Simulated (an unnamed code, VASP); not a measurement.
## One calculation of ReS, two programs

The input INCAR:

```
SYSTEM = ReS
PREC = Accurate ; ENCUT = 560
EDIFF = 1E-6 ; ISMEAR = 0
SIGMA = 0.1 ; LREAL = .FALSE.
LASPH = .TRUE. ; NELM = 200
ALGO = Normal ; ISIF = 2
LWAVE = .FALSE. ; LCHARG = .FALSE.
ISPIN = 2 ; MAGMOM = 3.5 0
LORBIT = 11 ; LMAXMIX = 4
GGA = PS ; NBANDS = 22
GGA_COMPAT = .FALSE.
```

File KPOINTS:

```
regular mesh
0
G
  14 14 14
  0 0 0
```

File POSCAR:

```
ReS
1.0
    0.0000000000      2.5920438540      2.5920438540
    2.5920438540      0.0000000000      2.5920438540
    2.5920438540      2.5920438540      0.0000000000
Re S
1 1
Direct
    0.0000000000      0.0000000000      0.0000000000
    0.2500000000      0.2500000000      0.2500000000
```

Input for the unnamed code:

```yaml
crystal:
  lattice:
    - [0.0, 2.592043854, 2.592043854]
    - [2.592043854, 0.0, 2.592043854]
    - [2.592043854, 2.592043854, 0.0]
  atoms:
    - { symbol: Re, position: [0.0, 0.0, 0.0], spin: 3.5 }
    - { symbol: S, position: [0.25, 0.25, 0.25] }
basis:
  ecutwfc: 420
kpoints:
  mp_grid: { grid: [14, 14, 14] }
hamiltonian:
  xc: pbesol
scf:
  occupations: { method: gaussian, width: 0.1 }
  lower_state_search: "off"
output:
  forces: true
  stress: true
  eigenvalues: true
  populations: true
magnetization:
  spin_polarized: true
```

Alike in both runs: task single point; functional PBEsol; k mesh 14 × 14 × 14; occupations gaussian, width 0.1 eV; collinear spin.

|  | VASP | unnamed code |
| --- | --- | --- |
| version | VASP 6.6.1 | unnamed code |
| potentials or method | VASP PAW PBE potentials, release 64 (Re_sv_GW, S) | scalar-relativistic, plane waves, PAW |
| plane-wave cutoff (eV) | 560 | 420 |
| valence electrons in the cell | 21 | 21 |

VASP gave:

* gap on the k mesh at the Fermi level (eV): none
* pressure (GPa): -0.5
* net moment per atom (μB): 0.00

Question: Which values does the unnamed code return?

Answer: gap on the k mesh at the Fermi level (eV): none; pressure (GPa): 0.0; net moment per atom (μB): 0.00.

VASP's potentials were made for PBE, not for PBEsol. A gap of «none» marks a metal or a gap that the smearing closes. The unnamed code's warnings: seeded moment not kept.

Neither program's run includes spin-orbit coupling.

How long it took:

- unnamed code: 24 s of wall time on 1 thread of an Arm Neoverse V1, started by `dft run input.yaml --threads 1 --pin off --max-ram 2560MiB --backend cpu --events-out ev --progress --plain --runs-dir out`.

Each run was timed once on a host shared with other jobs, which can slow it. A time includes anything else that the run computed. The unnamed code was a development build. These times show the scale of the cost.
